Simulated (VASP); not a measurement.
A run of VASP 6.6.1 is set up as follows.

Contents of POSCAR:

```
Cl
1.0
   12.0000000000      0.0000000000      0.0000000000
    0.0000000000     12.3000000000      0.0000000000
    0.0000000000      0.0000000000     12.6000000000
Cl
2
Direct
    0.5000000000      0.5000000000      0.4191178266
    0.5000000000      0.5000000000      0.5808821734
```

File INCAR.step1:

```
PREC = Accurate
ENCUT = 520
EDIFF = 1E-5
ISMEAR = -1
SIGMA = 0.01
LREAL = False
LASPH = True
NELM = 100
ALGO = Normal
ISIF = 2
LWAVE = True
LCHARG = False
NBANDS = 14
GGA = PE
```

The input INCAR.step2:

```
PREC = Accurate
ENCUT = 520
EDIFF = 1E-6
ISMEAR = -1
SIGMA = 0.01
LREAL = False
LASPH = True
NELM = 100
ALGO = Normal
ISIF = 2
LWAVE = False
LCHARG = False
GGA = B3
LHFCALC = True
AEXX = 0.2
AGGAX = 0.72
AGGAC = 0.81
ALDAC = 0.19
PRECFOCK = Normal
NBANDS = 14
ISTART = 1
```

File KPOINTS:

```
Automatic mesh
0
Gamma
  1 1 1
```

Potentials or basis: VASP PAW PBE potentials, release 64 (Cl).

Run with:

```sh
$ cat potpaw_PBE.64/Cl/POTCAR > POTCAR
$ cp INCAR.step1 INCAR
$ mpirun -np 1 vasp_gam > vasp.out
$ cp INCAR.step2 INCAR
$ mpirun -np 1 vasp_gam > vasp.out
```

Task: Predict the gap between the frontier levels.

Result: 4.75 eV.

Task: Predict the largest force.

Result: 0.727 eV/Å.

Forces on the atoms (eV/Å):
```
Cl   0.000  0.000  0.727
Cl   0.000  0.000 -0.727
```

Caveat: the PAW data sets were made with another functional, which shifts forces and pressure a little.

Run time: the B3LYP single point behind this (2 atoms in its input) took 3.2 min (wall time) on one MPI rank of Intel Xeon Platinum 8488C (Sapphire Rapids). The host was shared, so the time is rough.
